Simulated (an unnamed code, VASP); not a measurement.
## Two plane-wave programs on Cs2VH6

```
Cs V H
1.0
     0.00000    4.57896    4.57896
     4.57896    0.00000    4.57896
     4.57896    4.57896    0.00000
Cs V H
2 1 6
Direct
  0.25000 0.25000 0.25000
  0.75000 0.75000 0.75000
  0.00000 0.00000 0.00000
  0.19211 0.80789 0.80789
  0.80789 0.19211 0.19211
  0.80789 0.19211 0.80789
  0.19211 0.80789 0.19211
  0.80789 0.80789 0.19211
  0.19211 0.19211 0.80789
```

Alike in both runs: functional PBE; k mesh 4 × 4 × 4; occupations gaussian, width 0.1 eV; collinear spin.

The unnamed code relaxed the structure, and its values are those at the end. VASP's run is a single point on that final structure, the one shown.

```csv
,VASP,unnamed code
version,VASP 6.6.1,unnamed code
potentials or method,"VASP PAW PBE potentials, release 64 (Cs_sv, V_sv, H)","scalar-relativistic, plane waves, PAW"
plane-wave cutoff (eV),520,420
valence electrons in the cell,37,37
```

|  | VASP | unnamed code | unnamed code less VASP |
| --- | --- | --- | --- |
| gap on the k mesh at the Fermi level (eV) | none | none | - |
| pressure (GPa) | 0.1 | 0.2 | +0.03 |
| rms of the force components (eV/Å) | 0.001 | 0.004 | +0.0029 |
| net moment per atom (μB) | 0.11 | 0.11 | 0.000 |
| size of the moment on the site where the two differ most (μB) | 0.96 | 0.68 | -0.274 |

Site moments also hang on the region over which each program counts them. A gap of «none» marks a metal or a gap that the smearing closes. With one functional, cell and mesh, what is left measures potentials, basis and numerics.

Spin-orbit coupling is off throughout.

How long it took:

- unnamed code: 13 s of wall time on 1 thread of an AMD EPYC 9R45 (Zen 5), started by `dft run input.yaml --threads 1 --pin off --max-ram 2560MiB --backend cpu --events-out ev --progress --plain --runs-dir out`.

Each time is that of a single run on a host shared with other jobs, which can slow it. The unnamed code's time covers its whole relaxation, of 5 steps. The unnamed code was a development build. These times show the scale of the cost.
